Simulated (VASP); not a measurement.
Input of a VASP 6.6.1 run:

INCAR

```
SYSTEM = CdTeH2
PREC = Accurate ; ENCUT = 400
EDIFF = 1E-6 ; ISMEAR = 0
SIGMA = 0.05 ; LREAL = .FALSE.
LASPH = .TRUE. ; NELM = 120
ALGO = Normal ; ISIF = 2
LWAVE = .FALSE. ; LCHARG = .TRUE.
LDIPOL = .TRUE. ; IDIPOL = 3
DIPOL = 0.5 0.5 0.258 ; GGA = PE
IVDW = 12 ; LELF = .TRUE.
LVHAR = .TRUE. ; LVACPOTAV = .TRUE.
NBANDS = 18 ; GGA_COMPAT = .FALSE.
NELMDL = -8
```

File KPOINTS:

```
regular mesh
0
G
  6 6 1
  0 0 0
```

The input POSCAR:

```
CdTeH2
1.0
    4.6795477151      0.0000000000      0.0000000000
   -2.3397738575      4.0526071995      0.0000000000
    0.0000000000      0.0000000000     18.5299487853
Cd Te H
1 1 2
Direct
    0.3333333333      0.6666666667      0.2444663414
    0.6666666667      0.3333333333      0.2158667596
   -0.0922245808      0.0922245808      0.2860206926
    0.0922245808     -0.0922245808      0.2860206926
```

Potentials or basis: VASP PAW PBE potentials, release 64 (Cd, Te, H).

The run is started by

```sh
$ cat potpaw_PBE.64/Cd/POTCAR potpaw_PBE.64/Te/POTCAR potpaw_PBE.64/H/POTCAR > POTCAR
$ mpirun -np 1 vasp_std > vasp.out
```

(1) What does it give for the largest force?

(2) What does it give for the band gap on the k mesh?

(3) Predict the dispersion energy per atom.

Answers

(1) 2.630 eV/Å.

(2) 0.72 eV (least direct gap 1.31 eV).

(3) -0.121 eV.

Caveat: spin-orbit coupling is left out, which moves the levels of the heavy elements.

Timing: the PBE+D3(BJ) single point behind this (4 atoms in its input) took 2 min of wall time on one MPI rank of Intel Xeon Platinum 8488C (Sapphire Rapids). The host was shared with other jobs, which can slow a run.
